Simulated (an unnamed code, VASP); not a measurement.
**HfGa2Te3 in VASP and in the unnamed code**

```
CELL_PARAMETERS angstrom
4.23442 0.00000 0.00000
0.00000 4.23442 0.00000
0.00000 0.00000 8.32212
ATOMIC_POSITIONS crystal
Hf 0.50000 0.50000 0.00000
Ga 0.50000 0.00000 0.68873
Ga 0.00000 0.50000 0.31127
Te 0.50000 0.00000 0.33632
Te 0.00000 0.50000 0.66368
Te 0.00000 0.00000 0.00000
```

Change from the starting cell: species swapped into the Hf2Sb3Pd type (P-4m2, No. 115).

Alike in both runs: functional PBE; k mesh 10 × 10 × 4; occupations gaussian, width 0.1 eV; no spin polarisation.

The unnamed code relaxed the structure, and its values are those at the end. VASP's run is a single point on that final structure, the one shown.

|  | VASP | unnamed code |
| --- | --- | --- |
| version | VASP 6.6.1 | unnamed code |
| potentials or method | VASP PAW PBE potentials, release 64 (Hf_pv, Ga_d, Te) | scalar-relativistic, plane waves, PAW |
| plane-wave cutoff (eV) | 520 | 420 |
| valence electrons in the cell | 54 | 100 |

```csv
,VASP,unnamed code,unnamed code less VASP
gap on the k mesh at the Fermi level (eV),none,none,-
pressure (GPa),-0.1,0.0,+0.11
rms of the force components (eV/Å),0.006,0.001,-0.0051
```

A gap of «none» marks a metal or a gap that the smearing closes. VASP's potentials hold 54 valence electrons a cell and the unnamed code's 100, so a difference there can come from the potentials and not from the codes.

Spin-orbit coupling is off throughout.

Cost of the runs:

|  | VASP | unnamed code |
| --- | --- | --- |
| wall time | not given | 25 min |
| run on | 1 core | 1 thread |
| processor | AMD EPYC 9R45 (Zen 5) | Intel Xeon at 2.5 GHz (Skylake/Cascade Lake) |
| launch command | `mpirun -np 1 vasp_std > vasp.out` | `dft run input.yaml --threads 1 --pin off --max-ram 2560MiB --backend cpu --events-out ev --progress --plain --runs-dir out` |

Each time is that of a single run on a shared host, so it is rough. The unnamed code's time covers its whole relaxation, of 10 steps. The unnamed code was a development build.
